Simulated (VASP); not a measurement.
# Si8BC8N: single point with PBE

The system is Si8BC8N.

```
CELL_PARAMETERS angstrom
5.58587 -0.11332 -0.04111
-0.11332 5.71893 -0.01133
-0.04111 -0.01133 6.07304
ATOMIC_POSITIONS crystal
Si 0.65658 0.74327 0.71464
Si 0.26628 0.24997 0.06523
Si 0.93848 0.04865 0.32578
Si 0.55420 0.24790 0.48704
Si 0.69888 0.60260 0.14852
Si 0.15424 0.31762 0.58738
Si 0.10677 0.61408 0.11834
Si 0.65956 0.35538 0.88156
C 0.71109 0.01953 0.53098
C 0.64812 0.94102 0.13266
C 0.67255 0.95212 0.91220
C 0.09067 0.07248 0.84542
C 0.15616 0.79344 0.82635
C 0.53409 0.88897 0.33438
C 0.24442 0.70562 0.64369
C 0.86363 0.12924 0.90619
B 0.29567 0.81631 0.42600
N 0.68903 0.49052 0.39129
```

* Program: VASP 6.6.1
* Task: single point
* Functional: PBE
* Potentials or basis: VASP PAW PBE potentials, release 64 (Si, C, B, N)
* Cutoff: 520 eV
* k mesh: 4 × 4 × 4
* Occupations: fermi-dirac, width 0.2482 eV
* Spin: no spin polarisation
* Dipole correction: no
* Further INCAR settings: ALGO = Normal; EDIFF = 1e-06; NBANDS = 51

The pressure is 19.9 GPa. The largest force is 8.170 eV/Å and the band gap on the k mesh is zero (bands 36 and 37 overlap by 0.20 eV).

Forces in eV/Å, atoms in the order of the input:
```
Si  -0.443 -1.894 -3.851
Si   0.675 -0.038  0.301
Si   2.878  0.066 -0.655
Si  -4.656  4.981  0.234
Si   0.842  1.432  0.429
Si   1.274  0.331  0.383
Si   1.369  1.948 -0.935
Si  -2.248  0.679 -1.696
C    1.507 -7.980 -0.893
C    0.548 -1.047  3.754
C   -0.989  1.138  2.149
C    2.534 -1.270 -0.951
C   -2.580  2.762  3.799
C   -0.756  2.681  0.247
C    1.536 -2.109 -1.122
C    0.247 -0.412 -1.067
B   -2.122 -0.757 -2.583
N    0.383 -0.510  2.457
```

Stress tensor (GPa, compression positive):
```
16.10 -3.23 -4.05
-3.23 15.45  0.57
-4.05  0.57 28.26
```

Levels at points of the mesh, in eV from the Fermi level:
| k point | band 33 | band 34 | band 35 | band 36 | band 37 | band 38 | band 39 | band 40 |
| --- | --- | --- | --- | --- | --- | --- | --- | --- |
| (0.00, 0.00, 0.00) | -1.44 | -0.97 | -0.50 | 0.02 | 0.71 | 1.00 | 1.51 | 1.87 |
| (0.50, 0.00, 0.00) | -1.43 | -0.44 | -0.38 | -0.20 | 0.48 | 0.63 | 0.93 | 1.62 |
| (0.00, 0.50, 0.00) | -1.15 | -0.85 | -0.62 | -0.18 | 0.15 | 0.98 | 1.31 | 1.77 |
| (0.50, 0.50, 0.00) | -1.28 | -0.98 | -0.63 | -0.28 | 0.23 | 0.67 | 0.83 | 1.24 |
| (0.00, 0.00, 0.50) | -1.35 | -0.82 | -0.71 | -0.21 | -0.07 | 0.70 | 0.88 | 1.78 |
| (0.50, 0.00, 0.50) | -1.29 | -1.16 | -0.65 | -0.15 | 0.36 | 0.49 | 0.84 | 1.25 |
| (0.00, 0.50, 0.50) | -1.31 | -1.09 | -0.75 | -0.27 | 0.34 | 0.67 | 1.15 | 1.64 |
| (0.50, 0.50, 0.50) | -1.59 | -1.17 | -0.81 | -0.51 | 0.08 | 0.50 | 1.36 | 1.50 |

Wall time 5.9 min on 1 thread of Intel Xeon 8481C, on a shared host, peak memory 0.48 GiB.

Caveat: the atoms stand as in a frame of molecular dynamics.
